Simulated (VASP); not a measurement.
BeSe2:

```
Be Se
1.0
     4.50490    0.00000    0.00000
    -2.25245    3.90136    0.00000
     0.00000    0.00000    3.80741
Be Se
1 2
Cartesian
  0.0000 0.0000 0.0000
  0.0000 2.6009 1.9037
  2.2524 1.3005 1.9037
```

The cell was generated, and may not be a known phase.

```yaml
Program: VASP 6.6.1
Task: relaxation of cell and atoms
Functional: PBE
Potentials_or_basis: VASP PAW PBE potentials, release 64 (Be, Se)
Cutoff: 600 eV
k_mesh: 5 × 5 × 5
Occupations: gaussian, width 0.2 eV
Spin: no spin polarisation
```

At the start: pressure -1.8 GPa; volume 22.31 Å³/atom.

Q: Where does the relaxation end?

A: Over 7 steps the energy falls by 166.3 meV/atom and the volume is 19.00 Å³/atom (-14.8 %); space group P6/mmm (No. 191, to 0.1 Å) before and after.

The path:
| step | energy change (eV) | largest force (eV/Å) | pressure (GPa) | volume (Å³) |
| --- | --- | --- | --- | --- |
| 1 | 0.0000 | 0.0000 | -1.77 | 66.92 |
| 2 | -0.1729 | 0.0000 | -2.16 | 64.48 |
| 3 | -0.4400 | 0.0000 | 1.03 | 56.54 |
| 4 | -0.4715 | 0.0000 | 3.22 | 54.12 |
| 5 | -0.4712 | 0.0000 | -0.83 | 57.71 |
| 6 | -0.4945 | 0.0000 | 0.96 | 55.87 |
| 7 | -0.4989 | 0.0000 | -0.37 | 57.01 |

Final structure:
```xyz
3
Lattice="4.7822 0.0000 0.0000 -2.3911 4.1415 0.0000 0.0000 0.0000 2.8786" Properties=species:S:1:pos:R:3 pbc="T T T"
Be    0.0000    0.0000    0.0000
Se    0.0000    2.7610    1.4393
Se    2.3911    1.3805    1.4393
```

Caveat: a cell axis changed by over 15 % at a fixed basis, so the end point is rough.

The PBE cell relaxation behind this (3 atoms in its input) took 1.8 min of wall time on one MPI rank of Intel Xeon (Emerald Rapids). Launch command: `mpirun -np 1 vasp_std > vasp.out`. The host was shared, so the time is rough.
